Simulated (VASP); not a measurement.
Set up this calculation in VASP 6.6.1, as the native input.

```yaml
Task: single point
Functional: PBE
Potentials_or_basis: VASP PAW PBE potentials, release 64 (Sn_d, Br)
Cutoff: 500 eV
k_mesh: 4 × 4 × 4
Occupations: gaussian, width 0.2 eV
Spin: no spin polarisation
Dipole_correction: no
Further_INCAR_settings: ALGO = Normal; EDIFF = 1e-06; NBANDS = 26
```

The structure of SnBr3 lies in POSCAR:

```
SnBr3
1.0
    6.2725214254     -0.0000000030      0.0000000000
   -3.1362607101      5.4321629017      0.0000000000
    0.0000000000      0.0000000000      4.7298211081
Sn Br
1 3
Direct
    0.0000000000      0.0000000000      0.0000000000
    0.5000000000      0.0000000000      0.0000000000
    0.0000000000      0.5000000000      0.0000000000
    0.5000000000      0.5000000000      0.0000000000
```

The cell was generated, and may not be a known phase.

The input as run:

INCAR

```
SYSTEM = SnBr3
  PREC = Accurate
  ENCUT = 500
  EDIFF = 1E-6
  ISMEAR = 0
  SIGMA = 0.2
  LREAL = .FALSE.
  LASPH = .TRUE.
  NELM = 120
  ALGO = Normal
  ISIF = 2
  LWAVE = .FALSE.
  LCHARG = .TRUE.
  GGA = PE
  LELF = .TRUE.
  LVHAR = .TRUE.
  NBANDS = 26
  GGA_COMPAT = .FALSE.
```

KPOINTS

```
regular mesh
0
G
  4 4 4
  0 0 0
```

Potentials or basis: VASP PAW PBE potentials, release 64 (Sn_d, Br).

Run with:

```bash
$ cat potpaw_PBE.64/Sn_d/POTCAR potpaw_PBE.64/Br/POTCAR > POTCAR
$ mpirun -np 1 vasp_std > vasp.out
```

Results of the run:

```
Pressure               : 0.1 GPa
Band gap on the k mesh : zero (an odd number of electrons rules out a gap without spin polarisation)
```

Caveat: spin-orbit coupling is left out, which moves the levels of the heavy elements; an odd number of electrons without spin polarisation forces a metal; a magnetic or distorted state may lie lower.

Wall time 44 s on 1 thread of Intel(R) Xeon(R) Processor (Emerald Rapids) (shared host), peak memory 0.28 GiB.
